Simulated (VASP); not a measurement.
# TiAl (P3m1) in VASP: notebook

The runs below take TiAl through single point, with PBE.

Program: VASP 6.6.1. These are calculated values, not measurements. Logs are shortened: lines on timing, memory, paths and dates and some standing lists are left out, and cuts for length are marked.

## (1) The cell of the first run

The structure is trigonal, space group P3m1 (No. 156). The conventional cell has a = 2.881 Å, b = 2.881 Å, c = 4.649 Å, α = 90.00°, β = 90.00°, γ = 120.00°. Ti (site symmetry 3m) has 6 Al at 2.70 to 3.02 Å and 6 Ti at 2.88 Å within 3.6 Å. Within 3.6 Å of Al (site symmetry 3m) lie 6 Ti at 2.70 to 3.02 Å and 6 Al at 2.88 Å.

## (2) Single point, PBE (atoms displaced along a vibrational mode)

Input file INCAR:

```
SYSTEM = TiAl
  ALGO = Fast
  EDIFF = 1E-6
  ENCUT = 520
  GGA = PE
  ISIF = 2
  ISMEAR = 0
  LASPH = .True.
  LCHARG = .False.
  LREAL = .False.
  LWAVE = .False.
  NBANDS = 14
  NELM = 100
  PREC = Accurate
  SIGMA = 0.15
```

Input file KPOINTS:

```
k-points
0
Gamma
  18 18 10
  0 0 0
```

Input file POSCAR:

```
TiAl
1.0
    2.8811117122      0.0000000000      0.0000000000
   -1.4405558561      2.4951159339      0.0000000000
    0.0000000000      0.0000000000      4.6485829680
Ti Al
1 1
Direct
    0.0000000000      0.0000000000      0.0150359751
    0.3333333333      0.6666666667      0.4733252045
```

Potentials or basis: VASP PAW PBE potentials, release 64 (Ti_sv, Al).

On the command line:

```bash
$ cat potpaw_PBE.64/Ti_sv/POTCAR potpaw_PBE.64/Al/POTCAR > POTCAR
$ mpirun -np 1 vasp_std > vasp.out
```

OUTCAR:

```text
SYSTEM = TiAl
   EDIFF = 1E-6
   ENCUT = 520
   GGA = PE
   ISIF = 2
   ISMEAR = 0
   LASPH = .True.
   LREAL = .False.
   NELM = 100
   PREC = Accurate

 ion  position               nearest neighbor table
   1  0.000  0.000  0.015-   2 2.70   2 2.70   2 2.70   2 3.02   2 3.02   2 3.02
   2  0.333  0.667  0.473-   1 2.70   1 2.70   1 2.70   1 3.02   1 3.02   1 3.02

  LATTYP: Found a hexagonal cell.
 ALAT       =     2.8811117122
 C/A-ratio  =     1.6134684915

  Lattice vectors:

 A1 = (   2.8811117122,   0.0000000000,   0.0000000000)
 A2 = (  -1.4405558561,   2.4951159339,   0.0000000000)
 A3 = (   0.0000000000,   0.0000000000,   4.6485829680)

Analysis of symmetry for initial positions (statically):
=====================================================================
 Subroutine PRICEL returns:
 Original cell was already a primitive cell.

 Routine SETGRP: Setting up the symmetry group for a
 hexagonal supercell.

 Subroutine GETGRP returns: Found  6 space group operations
 (whereof  6 operations were pure point group operations)
 out of a pool of 24 trial point group operations.

The static configuration has the point symmetry C_3v.

Analysis of symmetry for dynamics (positions and initial velocities):
=====================================================================
 Subroutine PRICEL returns:
 Original cell was already a primitive cell.

 Routine SETGRP: Setting up the symmetry group for a
 hexagonal supercell.

 Subroutine GETGRP returns: Found  6 space group operations
 (whereof  6 operations were pure point group operations)
 out of a pool of 24 trial point group operations.

The dynamic configuration has the point symmetry C_3v.

 Subroutine INISYM returns: Found  6 space group operations
 (whereof  6 operations are pure point group operations),
 and found     1 'primitive' translations

----------------------------------------------------------------------------------------

                                     Primitive cell

  volume of cell :      33.4173

  direct lattice vectors                    reciprocal lattice vectors
     2.881111712  0.000000000  0.000000000     0.347088242  0.200391490  0.000000000
    -1.440555856  2.495115934  0.000000000     0.000000000  0.400782980  0.000000000
     0.000000000  0.000000000  4.648582968     0.000000000  0.000000000  0.215119318

  length of vectors
     2.881111712  2.881111712  4.648582968     0.400782980  0.400782980  0.215119318

  position of ions in fractional coordinates (direct lattice)
     0.000000000  0.000000000  0.015035975
     0.333333333  0.666666667  0.473325205

  ion indices of the primitive-cell ions
   primitive index   ion index
[... 88 lines left out ...]
   EFERMI =   0.00;   METHOD = LEGACY
   ISMEAR =     0;   SIGMA  =   0.15  broadening in eV -4-tet -1-fermi 0-gaus
   EFERMI_NEDOS =   21; number of points for ismear=-14 and -15
   IALGO  =     68    algorithm
   IMIX   =      4    mixing-type and parameters
     AMIX     =   0.40;   BMIX     =  1.00
     AMIX_MAG =   1.60;   BMIX_MAG =  1.00
  volume/ion in A,a.u.               =      16.71       112.76
  Fermi-wavevector in a.u.,A,eV,Ry     =   1.253472  2.368719 21.377380  1.571193
  Thomas-Fermi vector in A             =   2.387324
   LORBIT       =      0    0 simple, 1 ext, 2 COOP (PROOUT), +10 PAW based schemes
   GGA     = PE    functional components
   LHFCALC =     F    Hartree Fock is set to
   AEXX    =    0.0000 exact exchange contribution
   IVDW    =     0    specifies the selected vdW correction
   LEPSILON=     F    determine dielectric tensor
   LRPA    =     F    only Hartree local field effects (RPA)
 non-spin polarized calculation
 RMM-DIIS sequential band-by-band and
 Gauss-broadening in eV      SIGMA  =   0.15
  energy-cutoff  :      520.00
  volume of cell :       33.42
 maximum number of plane-waves:       923
 NGX is ok and might be reduce to    24

 number of electron      15.0000001 magnetization

 Free energy of the ion-electron system (eV)
  ---------------------------------------------------
  ext. energy  EPLUGINS =         0.00000000
  ---------------------------------------------------
  free energy    TOTEN  =       -11.96230304 eV

  energy without entropy =      -11.93269651  energy(sigma->0) =      -11.94749978

 E-fermi :   7.8122     XC(G=0): -10.9036

 val. band max:        7.8084433447   @ k =   0.1667   0.1667   0.4000
 cond. band min:       7.8129232584   @ k =   0.3333   0.2778   0.5000
 fundamental gap:      0.0044799137
 Fermi energy:         7.8122313872

 k-point     1 :       0.0000    0.0000    0.0000
  band No.  band energies     occupation
      1     -48.7125      2.00000
      2     -25.0316      2.00000
      3     -24.6340      2.00000
      4     -24.6340      2.00000
      5      -1.0687      2.00000
      6       5.4754      2.00000
      7       6.2003      2.00000
      8       9.0526      0.00000
      9       9.0526      0.00000
     10      10.5107      0.00000
     11      10.5107      0.00000
     12      11.8128      0.00000
     13      20.5982      0.00000
     14      20.5999      0.00000
[... 377 lines left out ...]
      1     -48.6226      2.00000
      2     -25.1504      2.00000
      3     -24.9413      2.00000
      4     -24.7980      2.00000
      5       3.5794      2.00000
      6       5.6898      2.00000
      7       6.5758      2.00000
      8       7.0564      2.00000
      9       9.3445      0.00000
     10      10.8663      0.00000
     11      11.8367      0.00000
     12      12.5178      0.00000
     13      13.3605      0.00000
     14      14.2056      0.00000

 [... further k-points ...]

------------------------ aborting loop because EDIFF is reached ----------------------------------------

  FORCE on cell =-STRESS in cart. coord.  units (eV):
  Direction    XX          YY          ZZ          XY          YZ          ZX
  --------------------------------------------------------------------------------------
  -------------------------------------------------------------------------------------
  Total        0.2123377      0.2123377      0.5861887      0.0000000     -0.0000000      0.0000000
  in kB       10.1804320     10.1804320     28.1045472      0.0000000     -0.0000000      0.0000000
  external PRESSURE =      16.1551370 kB  Pullay stress =       0.0000000 kB

 VOLUME and BASIS-vectors are now :
 -----------------------------------------------------------------------------
  energy-cutoff  :      520.00
  volume of cell :       33.42
      direct lattice vectors                 reciprocal lattice vectors
     2.881111712  0.000000000  0.000000000     0.347088242  0.200391490  0.000000000
    -1.440555856  2.495115934  0.000000000     0.000000000  0.400782980  0.000000000
     0.000000000  0.000000000  4.648582968     0.000000000  0.000000000  0.215119318

 POSITION                                       TOTAL-FORCE (eV/Angst)
 -----------------------------------------------------------------------------------
      0.00000      0.00000      0.06990         0.000000     -0.000000     -1.423620
     -0.00000      1.66341      2.20029        -0.000000      0.000000      1.423620
 -----------------------------------------------------------------------------------
    total drift:                                0.000000     -0.000000     -0.001001

  FREE ENERGIE OF THE ION-ELECTRON SYSTEM (eV)
  ---------------------------------------------------
  free  energy   TOTEN  =       -11.9623030449 eV

  energy  without entropy=      -11.9326965095  energy(sigma->0) =      -11.94749978
```

OSZICAR:

```text
N       E                     dE             d eps       ncg     rms          rms(c)
DAV:   1     0.991956892534E+02    0.99196E+02   -0.69088E+03  9252   0.109E+03
DAV:   2    -0.729054407246E+01   -0.10649E+03   -0.10219E+03  9594   0.304E+02
DAV:   3    -0.133499293241E+02   -0.60594E+01   -0.59330E+01 14414   0.673E+01
[... 21 lines left out ...]
RMM:  25    -0.119623036135E+02   -0.27111E-05   -0.23581E-05 11461   0.222E-02    0.481E-02
RMM:  26    -0.119623048950E+02   -0.12815E-05   -0.18323E-05 11743   0.187E-02    0.471E-02
RMM:  27    -0.119623051341E+02   -0.23906E-06   -0.11482E-05 11296   0.171E-02    0.446E-02
RMM:  28    -0.119623040007E+02    0.11334E-05   -0.11150E-05 12952   0.214E-02    0.351E-02
RMM:  29    -0.119623030449E+02    0.95578E-06   -0.76284E-06 12893   0.227E-02
   1 F= -.11962303E+02 E0= -.11947500E+02  d E =-.296065E-01
```

stdout:

```text
POSCAR found type information on POSCAR TiAl
 POSCAR found :  2 types and       2 ions
 scaLAPACK will be used
 LDA part: xc-table for (Slater+PW92), standard interpolation
 POSCAR, INCAR and KPOINTS ok, starting setup
 FFT: planning ... GRIDC
 FFT: planning ... GRID_SOFT
 FFT: planning ... GRID
 WAVECAR not read
 entering main loop
WARNING in EDDRMM: call to ZHEGV failed, returncode =   6  3     10
WARNING in EDDRMM: call to ZHEGV failed, returncode =   8  4      2
WARNING in EDDRMM: call to ZHEGV failed, returncode =   8  4      4
WARNING in EDDRMM: call to ZHEGV failed, returncode =   8  4      7
WARNING in EDDRMM: call to ZHEGV failed, returncode =   8  4     14
WARNING in EDDRMM: call to ZHEGV failed, returncode =   6  3      5
WARNING in EDDRMM: call to ZHEGV failed, returncode =   8  4      5
```

It took 2.9 min on 1 thread of Intel Xeon Platinum 8488C (Sapphire Rapids), shared host; peak memory 0.28 GiB.

Results:

```
Free energy            : -11.9623 eV
Pressure               : 1.6 GPa
Largest force          : 1.424 eV/Å
Band gap on the k mesh : zero (an odd number of electrons rules out a gap without spin polarisation)
```

Forces on the atoms (eV/Å):
```
Ti   0.000  0.000 -1.424
Al   0.000  0.000  1.424
```

Caveat: the cell differs from its parent crystal (atoms displaced along a vibrational mode); forces of over 1 eV/Å act on the atoms, so gaps and moduli don't describe the material at rest.

## (3) Single point, PBE

Input file INCAR:

```
ALGO = Fast
EDIFF = 1E-6
ENCUT = 520
GGA = PE
ISIF = 2
ISMEAR = 0
LASPH = T
LCHARG = F
LREAL = F
LWAVE = F
NBANDS = 14
NELM = 80
PREC = Accurate
SIGMA = 0.15
```

Input file KPOINTS:

```
k-points
0
Gamma
  18 18 10
```

Input file POSCAR:

```
TiAl
1.0
    2.8811117122      0.0000000000      0.0000000000
   -1.4405558561      2.4951159339      0.0000000000
    0.0000000000      0.0000000000      4.6485829680
Ti Al
1 1
Direct
    0.0000000000      0.0000000000      0.0225539627
    0.3333333333      0.6666666667      0.4599878068
```

Potentials or basis: VASP PAW PBE potentials, release 64 (Ti_sv, Al).

On the command line:

```bash
$ cat potpaw_PBE.64/Ti_sv/POTCAR potpaw_PBE.64/Al/POTCAR > POTCAR
$ mpirun -np 1 vasp_std > vasp.out
```

It took 2.8 min on 1 thread of Intel Xeon Platinum 8488C (Sapphire Rapids), shared host; peak memory 0.28 GiB.

Results (log left out):

```yaml
Free_energy: -11.7867 eV
Pressure: 3.9 GPa
Largest_force: 2.214 eV/Å
Band_gap_on_the_k_mesh: zero (an odd number of electrons rules out a gap without spin polarisation)
```

Forces in eV/Å, atoms in the order of the input:
```
Ti   0.000  0.000 -2.214
Al   0.000  0.000  2.214
```

Stress tensor (GPa, compression positive):
```
2.59 0.00 0.00
0.00 2.59 0.00
0.00 0.00 6.61
```

Levels at points of the mesh, in eV from the Fermi level:
```tsv
k point	band 5	band 6	band 7	band 8	band 9	band 10	band 11	band 12
(0.00, 0.00, 0.00)	-8.87	-2.42	-1.47	1.21	1.21	2.67	2.67	4.00
(0.50, 0.00, 0.00)	-3.72	-3.07	-1.24	-1.00	1.97	3.88	4.11	4.33
(0.00, 0.00, 0.50)	-7.99	-5.15	-0.34	1.22	1.22	2.59	2.59	6.87
(0.50, 0.00, 0.50)	-3.73	-2.60	-1.63	0.59	1.08	1.77	3.00	3.88
```

Caveat: the cell stands under pressure; forces of over 1 eV/Å act on the atoms, so gaps and moduli don't describe the material at rest.

## (4) Single point, PBE (atoms displaced along a vibrational mode, the cell strained)

Input file INCAR:

```
SYSTEM = TiAl
PREC     = Accurate       ! precision mode
ENCUT    = 520            ! plane-wave cutoff, eV
EDIFF    = 1E-7           ! SCF threshold, eV
ISMEAR   = 0              ! smearing method
SIGMA    = 0.15           ! smearing width, eV
LREAL    = .FALSE.        ! projectors in reciprocal space
LASPH    = .TRUE.         ! aspherical terms in the spheres
NELM     = 80             ! most SCF steps
ALGO     = Fast           ! electronic algorithm
ISIF     = 2              ! what is computed and relaxed
LWAVE    = .FALSE.        ! write WAVECAR
LCHARG   = .FALSE.        ! write CHGCAR
GGA      = PE             ! functional
NBANDS   = 14             ! bands
```

Input file KPOINTS:

```
Automatic mesh
0
G
  18 18 10
  0 0 0
```

Input file POSCAR:

```
TiAl
1.0
    2.9050249394      0.0000000000      0.0000000000
   -1.4525124697      2.5158253962      0.0000000000
    0.0000000000      0.0000000000      4.6871662066
Ti Al
1 1
Direct
    0.0000000000      0.0000000000      0.0225539627
    0.3333333333      0.6666666667      0.4599878068
```

On the command line:

```bash
$ cat potpaw_PBE.64/Ti_sv/POTCAR potpaw_PBE.64/Al/POTCAR > POTCAR
$ mpirun -np 1 vasp_std > vasp.out
```

Run time: 3.9 min. Hardware: 1 thread of Intel Xeon Platinum 8488C (Sapphire Rapids), shared host; peak memory 0.29 GiB.

Results (log left out):

| Property | Result |
| --- | --- |
| Free energy | -11.8007 eV |
| Pressure | 1.3 GPa |
| Largest force | 2.052 eV/Å |
| Band gap on the k mesh | zero (an odd number of electrons rules out a gap without spin polarisation) |

Forces on the atoms (eV/Å):
```
Ti   0.000  0.000 -2.052
Al   0.000  0.000  2.052
```

Stress tensor (GPa, compression positive):
```
0.15 0.00 0.00
0.00 0.15 0.00
0.00 0.00 3.56
```

Levels at points of the mesh, in eV from the Fermi level:
```
           k point  band 4  band 5  band 6  band 7  band 8  band 9  band 10  band 11  band 12  band 13
(0.00, 0.00, 0.00)  -32.51   -8.75   -2.39   -1.47    1.18    1.18     2.59     2.59     3.87    12.62
(0.50, 0.00, 0.00)  -32.62   -3.66   -3.05   -1.20   -0.96    1.92     3.76     4.00     4.25     5.12
(0.00, 0.00, 0.50)  -32.51   -7.90   -5.10   -0.32    1.20    1.20     2.52     2.52     6.76    10.85
(0.50, 0.00, 0.50)  -32.62   -3.67   -2.58   -1.59    0.54    1.06     1.73     2.91     3.76     6.33
```

Caveat: the cell differs from its parent crystal (atoms displaced along a vibrational mode, the cell strained); forces of over 1 eV/Å act on the atoms, so gaps and moduli don't describe the material at rest.

## (5) Summary

| cell | further INCAR settings | gap on the mesh (eV) | pressure (GPa) | largest force (eV/Å) |
| --- | --- | --- | --- | --- |
| a = 2.881, b = 2.881, c = 4.649 Å, angles 90.0, 90.0, 120.0°, 2 atoms, atomic positions A | ALGO = Fast; EDIFF = 1e-06; NBANDS = 14 | none | 1.6 | 1.42 |
| a = 2.881, b = 2.881, c = 4.649 Å, angles 90.0, 90.0, 120.0°, 2 atoms, atomic positions B | ALGO = Fast; EDIFF = 1e-06; NBANDS = 14 | none | 3.9 | 2.21 |
| a = 2.905, b = 2.905, c = 4.687 Å, angles 90.0, 90.0, 120.0°, 2 atoms, atomic positions B | ALGO = Fast; EDIFF = 1e-07; NBANDS = 14 | none | 1.3 | 2.05 |

Alike in all rows: task single point; level PBE; potentials or basis VASP PAW PBE potentials, release 64 (Ti_sv, Al); no spin polarisation; k mesh 18 × 18 × 10; cutoff (eV) 520; smearing gaussian 0.15 eV.

Caveats: forces of over 1 eV/Å act on the atoms, so gaps and moduli don't describe the material at rest; the cell stands under pressure (at least some runs).

Total energies depend on the potentials used, so only differences within one code and one set of settings carry meaning.
